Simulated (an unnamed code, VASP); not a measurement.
**GaAs in VASP and in the unnamed code**

Contents of INCAR:

```
  ALGO = Normal
  EDIFF = 1E-6
  ENCUT = 500
  GGA = PS
  GGA_COMPAT = F
  ISIF = 2
  ISMEAR = 0
  LASPH = T
  LCHARG = F
  LREAL = F
  LWAVE = F
  NBANDS = 16
  NELM = 120
  PREC = Accurate
  SIGMA = 0.02
```

The input KPOINTS:

```
k-points
0
Gamma
  9 7 16
```

POSCAR

```
GaAs
1.0
    3.8681183844     -0.0000000009     -0.0000837807
   -0.0000000013      5.4703454801     -0.0001172694
    1.9340140711     -2.7352173998      2.0442541811
Ga As
1 1
Direct
    0.0000164328      0.0045455003     -0.0000170043
    0.4999835672      0.7454544997      0.0000170043
```

Input for the unnamed code:

```yaml
crystal:
  lattice:
    - [3.8681183844, -9.0e-10, -8.37807e-05]
    - [-1.3e-09, 5.4703454801, -0.0001172694]
    - [1.9340140711, -2.7352173998, 2.0442541811]
  atoms:
    - { symbol: Ga, position: [1.64328e-05, 0.0045455003, -1.70043e-05] }
    - { symbol: As, position: [0.4999835672, 0.7454544997, 1.70043e-05] }
basis:
  ecutwfc: 420
kpoints:
  mp_grid: { grid: [9, 7, 16] }
  band_path: { path: [VBM, CBM], npoints: 2 }
hamiltonian:
  xc: pbesol
scf:
  occupations: { method: gaussian, width: 0.02 }
output:
  forces: true
  stress: true
  eigenvalues: true
```

Change from the starting cell: band edges of the strained film's bulk.

Alike in both runs: task single point; functional PBEsol; k mesh 9 × 7 × 16; occupations gaussian, width 0.02 eV; no spin polarisation.

|  | VASP | unnamed code |
| --- | --- | --- |
| version | VASP 6.6.1 | unnamed code |
| potentials or method | VASP PAW PBE potentials, release 64 (Ga_d, As) | scalar-relativistic, plane waves, PAW |
| plane-wave cutoff (eV) | 500 | 420 |
| valence electrons in the cell | 18 | 28 |

```tsv
	VASP	unnamed code	unnamed code less VASP
gap on the k mesh at the Fermi level (eV)	0.52	0.50	-0.013
least direct gap on the mesh (eV)	0.52	0.50	-0.013
pressure (GPa)	3.8	3.6	-0.20
traceless stress, the component that is largest in VASP (GPa)	-3.58	-3.58	+0.004
```

VASP's potentials were made for PBE, not for PBEsol. VASP's potentials hold 18 valence electrons a cell and the unnamed code's 28, so a difference there can come from the potentials and not from the codes. The unnamed code's warnings: near symmetry operations not taken.

Time and hardware:

|  | VASP | unnamed code |
| --- | --- | --- |
| wall time | not given | 16 s |
| run on | 1 core | 2 threads |
| processor | virtual AMD Turin | Intel Xeon 6975P-C (Granite Rapids) |
| launch command | `mpirun -np 1 vasp_std > vasp.out` | `dft run input.yaml --threads 2 --pin off --max-ram 5120MiB --backend cpu --events-out ev --progress --plain --runs-dir out` |

Each time is that of a single run on a shared host, so it is rough. A time includes anything else that the run computed. The unnamed code was a development build. These times show the scale of the cost.
